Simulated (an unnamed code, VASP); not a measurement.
PCS4: VASP beside the unnamed code

Contents of INCAR:

```
SYSTEM = PCS4
PREC = Accurate
ENCUT = 600
EDIFF = 1E-6
ISMEAR = 0
SIGMA = 0.1
LREAL = .False.
LASPH = .True.
NELM = 150
ALGO = Normal
ISIF = 3
LWAVE = .False.
LCHARG = .False.
ISPIN = 2
MAGMOM = 0 1 0 0 0 0
LORBIT = 11
GGA = PE
IVDW = 12
IBRION = 2
NSW = 90
EDIFFG = -0.04
```

Contents of KPOINTS:

```
Automatic mesh
0
Gamma
  4 4 4
  0 0 0
```

File POSCAR:

```
PCS4
1.0
    0.0000000000      4.2783002100      4.2783002100
    4.2783002100      0.0000000000      4.2783002100
    4.2783002100      4.2783002100      0.0000000000
P C S
1 1 4
Direct
    0.2500000000      0.2500000000      0.2500000000
    0.0000000000      0.0000000000      0.0000000000
    0.8288908600      0.8288908600      0.8288908600
    0.8288908600      0.8288908600      0.5133274300
    0.8288908600      0.5133274300      0.8288908600
    0.5133274300      0.8288908600      0.8288908600
```

Input for the unnamed code:

```yaml
crystal:
  lattice:
    - [0.0, 4.27830021, 4.27830021]
    - [4.27830021, 0.0, 4.27830021]
    - [4.27830021, 4.27830021, 0.0]
  atoms:
    - { symbol: P, position: [0.25, 0.25, 0.25] }
    - { symbol: C, position: [0.0, 0.0, 0.0], spin: 1.0 }
    - { symbol: S, position: [0.82889086, 0.82889086, 0.82889086] }
    - { symbol: S, position: [0.82889086, 0.82889086, 0.51332743] }
    - { symbol: S, position: [0.82889086, 0.51332743, 0.82889086] }
    - { symbol: S, position: [0.51332743, 0.82889086, 0.82889086] }
basis:
  ecutwfc: 420
kpoints:
  mp_grid: { grid: [4, 4, 4] }
hamiltonian:
  xc: pbe
  dispersion: d3bj
scf:
  occupations: { method: gaussian, width: 0.1 }
  lower_state_search: "off"
output:
  forces: true
  stress: true
  eigenvalues: true
  populations: true
magnetization:
  spin_polarized: true
relax:
  adjacent_minimum: "off"
  f_tol: 0.04
  max_steps: 70
  cell: { stress_tol: 0.4 }
```

Alike in both runs: task relaxation of cell and atoms; functional PBE; dispersion D3(BJ); k mesh 4 × 4 × 4; occupations gaussian, width 0.1 eV; collinear spin.

|  | VASP | unnamed code |
| --- | --- | --- |
| version | VASP 6.6.1 | unnamed code |
| potentials or method | VASP PAW PBE potentials, release 64 (P, C, S), cutoff 600 eV | scalar-relativistic, plane waves, PAW |
| valence electrons in the cell | 33 | 33 |

The unnamed code gave:

| Property | Result |
| --- | --- |
| gap on the k mesh at the Fermi level, each at its own relaxed structure (eV) | none |
| net moment per atom (μB) | 0.00 |
| relaxed volume (Å³/atom) | 21.81 |
| relaxed length of the cell vector where the two differ most in proportion (Å) | 5.699 |

Question: What did VASP give for the same quantities?

Answer: gap on the k mesh at the Fermi level, each at its own relaxed structure (eV): none; net moment per atom (μB): 0.00; relaxed volume (Å³/atom): 21.72; relaxed length of the cell vector where the two differ most in proportion (Å): 5.691.

A gap of «none» marks a metal or a gap that the smearing closes. The unnamed code's warnings: seeded moment not kept.

Noted on VASP's run: the volume moved by over 15 %.

Time and hardware:

- unnamed code: 78 s of wall time on 1 thread of an Intel Xeon at 2.7 GHz, started by `dft run input.yaml --threads 1 --pin off --max-ram 2560MiB --backend cpu --events-out ev --progress --plain --runs-dir out`.

Each time is that of a single run on a host shared with other jobs, which can slow it. The unnamed code's time covers its whole relaxation, of 8 steps. The unnamed code was a development build.
